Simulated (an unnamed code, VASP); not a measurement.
## One calculation of YNi2B2C, two programs

```
Y Ni B C
1.0
    -1.77439    1.77439    5.18626
     1.77439   -1.77439    5.18626
     1.77439    1.77439   -5.18626
Y Ni B C
1 2 2 1
Direct
  0.50000 0.50000 0.00000
  0.75000 0.25000 0.50000
  0.25000 0.75000 0.50000
  0.14390 0.14390 0.00000
  0.85610 0.85610 0.00000
  0.00000 0.00000 0.00000
```

Alike in both runs: task single point; functional PBEsol; k mesh 6 × 6 × 6; occupations gaussian, width 0.1 eV; no spin polarisation.

```csv
,VASP,unnamed code
version,VASP 6.6.1,unnamed code
potentials or method,"VASP PAW PBE potentials, release 64 (Y_sv, Ni, B, C)","scalar-relativistic, plane waves, PAW"
plane-wave cutoff (eV),600,420
valence electrons in the cell,41,57
```

|  | VASP | unnamed code | unnamed code less VASP |
| --- | --- | --- | --- |
| gap on the k mesh at the Fermi level (eV) | none | none | - |
| pressure (GPa) | -5.5 | -5.6 | -0.05 |
| traceless stress, the component that is largest in VASP (GPa) | 1.21 | 1.33 | +0.122 |
| rms of the force components (eV/Å) | 0.074 | 0.065 | -0.0088 |

VASP's potentials were made for PBE, not for PBEsol. Atom by atom the forces differ by 0.009 eV/Å (rms over components). A gap of «none» marks a metal or a gap that the smearing closes. With one functional, cell and mesh, what is left measures potentials, basis and numerics. VASP's potentials hold 41 valence electrons a cell and the unnamed code's 57, so a difference there can come from the potentials and not from the codes.

Cost of the runs:

- unnamed code: 8.2 s of wall time on 1 thread of an Arm Neoverse N1, started by `dft run input.yaml --threads 1 --pin off --max-ram 3072MiB --backend cpu --events-out ev --progress --plain --runs-dir out`.

Each time is that of a single run on a shared host, so it is rough. A run may also have computed things that aren't shown. The unnamed code was a development build.
